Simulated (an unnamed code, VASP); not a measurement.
## Cu3B in VASP and in the unnamed code

```
CELL_PARAMETERS angstrom
2.58534 0.00000 0.00000
-1.29267 2.23897 0.00000
0.00000 0.00000 7.31178
ATOMIC_POSITIONS crystal
Cu 0.66667 0.33333 0.50000
Cu 0.33333 0.66667 0.20764
Cu 0.33333 0.66667 0.79236
B 0.66667 0.33333 0.00000
```

Change from the starting cell: species swapped into the GaAg3 type (P-6m2, No. 187).

Alike in both runs: functional PBE; k mesh 9 × 9 × 3; occupations gaussian, width 0.2 eV; no spin polarisation.

The unnamed code relaxed the structure, and its values are those at the end. VASP's run is a single point on that final structure, the one shown.

```csv
,VASP,unnamed code
version,VASP 6.6.1,unnamed code
potentials or method,"VASP PAW PBE potentials, release 64 (Cu_sv_GW, B)","scalar-relativistic, plane waves, PAW"
plane-wave cutoff (eV),820,420
valence electrons in the cell,60,60
```

|  | VASP | unnamed code | unnamed code less VASP |
| --- | --- | --- | --- |
| gap on the k mesh at the Fermi level (eV) | none | none | - |
| pressure (GPa) | -1.5 | 0.0 | +1.53 |
| rms of the force components (eV/Å) | 0.009 | 0.012 | +0.0034 |

A gap of «none» marks a metal or a gap that the smearing closes.

Run times:

- unnamed code: 63 s of wall time on 1 thread of an Intel Xeon at 2.5 GHz (Skylake/Cascade Lake), started by `dft run input.yaml --threads 1 --pin off --max-ram 2560MiB --backend cpu --events-out ev --progress --plain --runs-dir out`.

Each time is that of a single run on a shared host, so it is rough. The unnamed code's time covers its whole relaxation, of 6 steps. The unnamed code was a development build. These times show the scale of the cost.
